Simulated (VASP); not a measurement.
# H2Pt9Se18S in VASP: a series of runs, part 2 of 2

VASP 6.6.1. The steps go on from the part before.

## (4) Single point, PBEsol

File INCAR:

```
PREC = Accurate ; ENCUT = 400
EDIFF = 1E-6 ; ISMEAR = -1
SIGMA = 0.05 ; LREAL = False
LASPH = True ; NELM = 120
ALGO = Normal ; ISIF = 2
LWAVE = False ; LCHARG = False
GGA = PS ; NBANDS = 124
GGA_COMPAT = False ; NELMDL = -8
```

File KPOINTS:

```
Automatic mesh
0
Gamma
  1 1 1
```

File POSCAR:

```
H2Pt9Se18S
1.0
   11.2500000000      0.0000000000      0.0000000000
   -5.6250000000      9.7427860000      0.0000000000
    0.0000000000      0.0000000000     13.9000000000
Pt Se S H
9 18 1 2
Direct
    0.0195650985      0.0211746414      0.1573165468
   -0.0067896340      0.3385273986      0.1732086331
    0.0050922926      0.6681045853      0.1915467626
    0.3384239623     -0.0017654088      0.1624460432
    0.3526756046      0.3365156537      0.1582805755
    0.3312528110      0.6565678441      0.1504388489
    0.6587765226     -0.0144825104      0.1545683453
    0.6652394656      0.3266211533      0.1897482014
    0.6800265357      0.6816530713      0.1689064748
    0.2445196720      0.1377326773      0.2414388489
    0.1159897728      0.2394284345      0.0698561151
    0.2185380278      0.4424093889      0.2480215827
    0.1151756142      0.5550978950      0.0721942446
    0.2373192184      0.7658384368      0.2543237410
    0.1216198309      0.8880929952      0.0831223022
    0.5446822001      0.0983599558      0.2602949640
    0.4810024680      0.2395516026      0.0767338129
    0.5433505942      0.4394122995      0.2694316547
    0.4718993781      0.5588032006      0.0682589928
    0.5499157559      0.7786581785      0.2435467626
    0.4332944803      0.8764022940      0.0667338129
    0.8781703626      0.1037896142      0.2551079137
    0.7726567392      0.2162112562      0.0952805755
    0.8818044159      0.4508977206      0.2847697842
    0.8017817123      0.5725056467      0.0953381295
    0.9036745641      0.8234913504      0.2756402878
    0.8037621907      0.8829199369      0.0599280576
    0.4020725895      0.8699051791      0.4950287770
    0.5216130275      0.9907638329      0.5253021583
    0.4101297062      0.8191394125      0.5826906475
```

Started as:

```console
> cat potpaw_PBE.64/Pt/POTCAR potpaw_PBE.64/Se/POTCAR potpaw_PBE.64/S/POTCAR potpaw_PBE.64/H/POTCAR > POTCAR
> mpirun -np 1 vasp_gam > vasp.out
```

Run time: 4.2 min. Hardware: 1 thread of AMD EPYC 9R45 (Zen 5), shared host; peak memory 1.1 GiB.

The run converged. Its results:

| Item | Value |
| --- | --- |
| Free energy | -150.4440 eV |
| Largest force | 3.389 eV/Å |

Forces in eV/Å, atoms in the order of the input:
```
Pt  -0.602 -1.089  0.767
Pt   0.805 -0.533  0.254
Pt   0.130  0.978 -1.035
Pt   0.413  0.268  0.322
Pt  -1.834  2.379 -1.569
Pt   1.207  0.149  0.718
Pt   0.376  1.074  0.550
Pt   0.337  1.708 -0.530
Pt   0.702 -0.685  0.850
Se  -0.182 -2.756  1.830
Se   0.246  0.149 -0.102
Se   0.938  0.164  0.275
Se  -1.757 -0.481  0.312
Se  -0.517  0.849  0.551
Se  -0.763 -0.557 -0.226
Se   0.836 -0.542  0.084
Se  -0.844 -1.006 -0.221
Se   0.945  1.186 -0.276
Se  -0.547  0.043 -0.030
Se   0.274 -1.013  0.739
Se   0.484  0.567 -0.429
Se   0.364  0.169 -0.531
Se  -0.593  1.102 -1.469
Se   0.899 -0.452 -0.601
Se  -0.577 -1.101  0.138
Se   0.413 -1.083 -1.322
Se  -1.169  0.501  0.950
S    0.925  1.129  0.981
H   -0.679 -0.919 -0.669
H   -0.229 -0.197 -0.312
```

Levels at points of the mesh, in eV from the Fermi level:
```csv
k point,band 99,band 100,band 101,band 102,band 103,band 104,band 105,band 106,band 107,band 108
"(0.00, 0.00, 0.00)",-1.10,-1.01,-0.92,-0.70,-0.48,0.49,0.59,0.74,0.78,0.83
```

Caveat: the k points lie up to 0.64 Å⁻¹ apart; the PAW data sets were made with another functional, which shifts forces and pressure a little; spin-orbit coupling is left out, which moves the levels of the heavy elements.

## (5) Single point, PBEsol

File INCAR:

```
PREC     = Accurate       # precision mode
ENCUT    = 400            # plane-wave cutoff, eV
EDIFF    = 1E-6           # SCF threshold, eV
ISMEAR   = -1             # smearing method
SIGMA    = 0.05           # smearing width, eV
LREAL    = F              # projectors in reciprocal space
LASPH    = T              # aspherical terms in the spheres
NELM     = 120            # most SCF steps
ALGO     = Normal         # electronic algorithm
ISIF     = 2              # what is computed and relaxed
LWAVE    = F              # write WAVECAR
LCHARG   = T              # write CHGCAR
GGA      = PS             # functional
LELF     = T              # ELF
LVHAR    = T            
NBANDS   = 124            # bands
GGA_COMPAT= F            
NELMDL   = -8
```

KPOINTS is that of step 4.

File POSCAR:

```
H2Pt9Se18S
1.0
   11.2500000000      0.0000000000      0.0000000000
   -5.6250000000      9.7427860000      0.0000000000
    0.0000000000      0.0000000000     13.9000000000
Pt Se S H
9 18 1 2
Direct
    0.0253764908      0.0205485371      0.1555611511
    0.0060551137      0.3430435606      0.1733309353
    0.0031849067      0.6772498133      0.1757769784
    0.3419618864      0.0106437727      0.1617913669
    0.3508176100      0.3387018867      0.1602949640
    0.3530595543      0.6775679975      0.1674892086
    0.6752565578      0.0040953378      0.1656762590
    0.6640699226      0.3313220674      0.1941223022
    0.6681854179      0.6878730581      0.1720719424
    0.2217403463      0.0984318038      0.2500287770
    0.1381186000      0.2457305333      0.0806690647
    0.2255691953      0.4203828351      0.2526043165
    0.1193461021      0.5566477597      0.0535683453
    0.1953334473      0.7460802280      0.2570000000
    0.1123229540      0.8840592414      0.0775251799
    0.5403606205      0.0940901299      0.2561582734
    0.4727533217      0.2333110878      0.0584388489
    0.5463288198      0.4424709729      0.2596546763
    0.4485903032      0.5578383842      0.0692733813
    0.5499749247      0.7741009604      0.2621942446
    0.4412790579      0.8753758935      0.0608201439
    0.8607257243      0.1051136708      0.2649856115
    0.7900500011      0.2368111134      0.0816546763
    0.8884585954      0.4568816353      0.2769496403
    0.7892257812      0.5428426735      0.0920791367
    0.8786468996      0.8152493548      0.2533525180
    0.7863298578      0.8990241600      0.0673525180
    0.3769616036      0.8711676516      0.4664604317
    0.4235003968      0.9145741269      0.3716834532
    0.4771924997      0.8354694438      0.4846330935
```

Started as:

```console
> cat potpaw_PBE.64/Pt/POTCAR potpaw_PBE.64/Se/POTCAR potpaw_PBE.64/S/POTCAR potpaw_PBE.64/H/POTCAR > POTCAR
> mpirun -np 1 vasp_gam > vasp.out
```

Wall time 4.6 min (1 thread of AMD EPYC 9R45 (Zen 5), shared host); peak memory 1.1 GiB.

Results (log left out):

* Free energy: -147.8432 eV
* Largest force: 4.684 eV/Å

Forces in eV/Å, atoms in the order of the input:
```
Pt  -3.058 -1.373  0.014
Pt  -0.020 -0.343 -0.451
Pt  -2.221 -2.231 -1.607
Pt   0.256 -2.655 -1.639
Pt   0.075 -0.769 -0.364
Pt  -2.609 -2.888 -1.139
Pt  -2.537 -1.215 -1.664
Pt   1.212  0.342 -2.902
Pt   1.332 -2.392 -1.996
Se   0.742  1.826  0.856
Se  -1.450 -0.741 -1.556
Se  -0.594  1.970  1.044
Se   0.107  0.096  2.267
Se   3.356  2.855  1.588
Se   0.430  0.619 -0.563
Se   1.037  0.596  0.696
Se  -0.322 -0.228  1.911
Se   0.603  1.257  1.069
Se   0.737  0.697  0.593
Se  -0.057  1.495  0.464
Se   0.165  1.388  1.242
Se   2.595  1.681  0.334
Se  -0.668 -0.060  0.840
Se   0.818 -0.266 -0.406
Se  -1.823  0.529 -0.106
Se   1.898 -0.556  0.736
Se  -0.058  0.377  0.489
S    1.003 -0.091 -0.525
H   -0.089 -0.207  1.013
H   -0.860  0.288 -0.238
```

Levels at points of the mesh, in eV from the Fermi level:
```tsv
k point	band 101	band 102	band 103	band 104	band 105	band 106
(0.00, 0.00, 0.00)	-0.81	-0.50	-0.34	0.34	0.60	0.63
```

Caveat: the k points lie up to 0.64 Å⁻¹ apart; the atoms stand as in a frame of molecular dynamics; the PAW data sets were made with another functional, which shifts forces and pressure a little; spin-orbit coupling is left out, which moves the levels of the heavy elements.

## (6) Overview

```csv
cell,largest force (eV/Å)
"as given, atomic positions A",3.12
"as given, atomic positions B",2.36
"as given, atomic positions C",3.39
"as given, atomic positions D",4.68
```

Alike in all rows: task single point; level PBEsol; potentials or basis VASP PAW PBE potentials, release 64 (Pt, Se, S, H); no spin polarisation; k mesh 1 × 1 × 1; cutoff (eV) 400; smearing fermi-dirac 0.05 eV.

Caveats: all runs use coarse meshes; the PAW data sets were made with another functional, which shifts forces and pressure a little; spin-orbit coupling is left out, which moves the levels of the heavy elements; the atoms stand as in a frame of molecular dynamics (at least some runs).

Total energies depend on the potentials used, so only differences within one code and one set of settings carry meaning.
